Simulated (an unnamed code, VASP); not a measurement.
## Ti: VASP beside the unnamed code

```
Ti
1.0
     0.00000    2.27064    1.42868
     2.27064    0.00000    1.42868
     2.27064    2.27064    0.00000
Ti
1
Direct
  0.00000 0.00000 0.00000
```

Alike in both runs: task single point; functional LDA; k mesh 22 × 22 × 22; occupations gaussian, width 0.15 eV; no spin polarisation.

```csv
,VASP,unnamed code
version,VASP 6.6.1,unnamed code
potentials or method,"VASP PAW LDA potentials, release 64 (Ti_sv), cutoff 520 eV","scalar-relativistic, plane waves, PAW"
valence electrons in the cell,12,12
```

The unnamed code gave:

| Quantity | Value |
| --- | --- |
| gap on the k mesh at the Fermi level (eV) | none |
| pressure (GPa) | 10.1 |
| traceless stress, the component that is largest in VASP (GPa) | -1.94 |

Q: What did VASP give for the same quantities?

A: gap on the k mesh at the Fermi level (eV): none; pressure (GPa): 9.8; traceless stress, the component that is largest in VASP (GPa): -2.00.

LDA's correlation is that of Perdew and Zunger in VASP and of Perdew and Wang (1992) in the unnamed code. A gap of «none» marks a metal or a gap that the smearing closes.

Cost of the runs:

- unnamed code: 3.2 s of wall time on 1 thread of an AMD EPYC 9R45 (Zen 5), started by `dft run input.yaml --threads 1 --pin off --max-ram 2048MiB --backend cpu --events-out ev --progress --plain --runs-dir out`.

Each time is that of a single run on a host shared with other jobs, which can slow it. A run may also have computed things that aren't shown. The unnamed code was a development build. These times show the scale of the cost.
